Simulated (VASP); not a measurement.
Wanted: the native input for a VASP 6.6.1 run.

- Task: single point
- Functional: r2SCAN
- Potentials or basis: VASP PAW PBE potentials, release 64 (Sb_d_GW)
- Cutoff: 440 eV
- k mesh: 12 × 12 × 1
- Occupations: gaussian, width 0.01 eV
- Spin: no spin polarisation
- Dipole correction: yes
- Further INCAR settings: ALGO = Normal; EDIFF = 1e-06; NBANDS = 22

System: Sb, a slab with vacuum.

```xyz
2
Lattice="4.1052 0.0000 0.0000 -2.0526 3.5552 0.0000 0.0000 0.0000 26.8552" Properties=species:S:1:pos:R:3 pbc="T T T"
Sb    0.0000    2.3701    8.4589
Sb    2.0526    1.1851   10.0688
```

One way to write it, as run:

POSCAR

```
Sb
1.0
    4.1051830053      0.0000000000      0.0000000000
   -2.0525915027      3.5551927698      0.0000000000
    0.0000000000      0.0000000000     26.8552477996
Sb
2
Direct
    0.3333333333      0.6666666667      0.3149797942
    0.6666666667      0.3333333333      0.3749272228
```

INCAR.step1

```
  ALGO = Normal
  DIPOL = 0.5 0.5 0.345
  EDIFF = 1E-5
  ENCUT = 440
  GGA = PE
  GGA_COMPAT = F
  IDIPOL = 3
  ISMEAR = 0
  LASPH = T
  LCHARG = F
  LDIPOL = T
  LREAL = F
  LWAVE = T
  NBANDS = 22
  NELM = 120
  NELMDL = -8
  PREC = Accurate
  SIGMA = 0.01
```

INCAR.step2

```
  ALGO = Normal
  DIPOL = 0.5 0.5 0.345
  EDIFF = 1E-6
  ENCUT = 440
  GGA_COMPAT = F
  IDIPOL = 3
  ISIF = 2
  ISMEAR = 0
  ISTART = 1
  LASPH = T
  LCHARG = F
  LDIPOL = T
  LMIXTAU = T
  LREAL = F
  LWAVE = F
  METAGGA = R2SCAN
  NBANDS = 22
  NELM = 120
  PREC = Accurate
  SIGMA = 0.01
```

KPOINTS

```
k-points
0
Gamma
  12 12 1
```

Potentials or basis: VASP PAW PBE potentials, release 64 (Sb_d_GW).

The run is started by

```console
$ cat potpaw_PBE.64/Sb_d_GW/POTCAR > POTCAR
$ cp INCAR.step1 INCAR
$ mpirun -np 1 vasp_std > vasp.out
$ cp INCAR.step2 INCAR
$ mpirun -np 1 vasp_std > vasp.out
```

Results of the run:

| Item | Value |
| --- | --- |
| Largest force | 0.035 eV/Å |
| Band gap on the k mesh | 1.62 eV (least direct gap 2.04 eV) |

Caveat: the PAW data sets were made with another functional, which shifts forces and pressure a little; spin-orbit coupling is left out, which moves the levels of the heavy elements.

Wall time 13 min on 1 thread of Intel(R) Xeon(R) 6975P-C (Granite Rapids) (shared host), peak memory 0.47 GiB.
